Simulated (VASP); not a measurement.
Write the native input for VASP 6.6.1 that does the following.

| Item | Value |
| --- | --- |
| Task | single point |
| Functional | LDA |
| Potentials or basis | VASP PAW LDA potentials, release 64 (Ge_d, O, Se) |
| Cutoff | 520 eV |
| k mesh | 12 × 12 × 1 |
| Occupations | fermi-dirac, width 0.02 eV |
| Spin | no spin polarisation |
| Dipole correction | yes |
| Further INCAR settings | ALGO = Normal; EDIFF = 1e-06; NBANDS = 20 |

The structure of GeSeO lies in POSCAR:

```
GeSeO
1.0
    3.1565453505      0.0000000000      0.0000000000
   -1.5782726753      2.7336484617      0.0000000000
    0.0000000000      0.0000000000     28.8412363048
Ge O Se
1 1 1
Direct
    0.0000000000      0.0000000000      0.3221094998
    0.3333333333      0.6666666667      0.3520466144
    0.6666666667      0.3333333333      0.2620034774
```

The input as run:

INCAR

```
  PREC = Accurate
  ENCUT = 520
  EDIFF = 1E-6
  ISMEAR = -1
  SIGMA = 0.02
  LREAL = F
  LASPH = T
  NELM = 80
  ALGO = Normal
  ISIF = 2
  LWAVE = F
  LCHARG = F
  LDIPOL = T
  IDIPOL = 3
  DIPOL = 0.5 0.5 0.312
  NBANDS = 20
```

KPOINTS

```
regular mesh
0
Gamma
  12 12 1
```

Potentials or basis: VASP PAW LDA potentials, release 64 (Ge_d, O, Se).

The run is started by

```console
$ cat potpaw_LDA.64/Ge_d/POTCAR potpaw_LDA.64/O/POTCAR potpaw_LDA.64/Se/POTCAR > POTCAR
$ mpirun -np 1 vasp_std > vasp.out
```

It gave:

```json
{
  "Largest force": "0.059 eV/Å",
  "Band gap on the k mesh": "zero (band 13 reaches -2.31 eV, above the bottom of band 14 at -3.75 eV)"
}
```

Run time: 120 s on 1 thread of Intel(R) Xeon(R) Platinum 8259CL CPU @ 2.50GHz (Skylake/Cascade Lake) (shared host), peak memory 0.32 GiB.
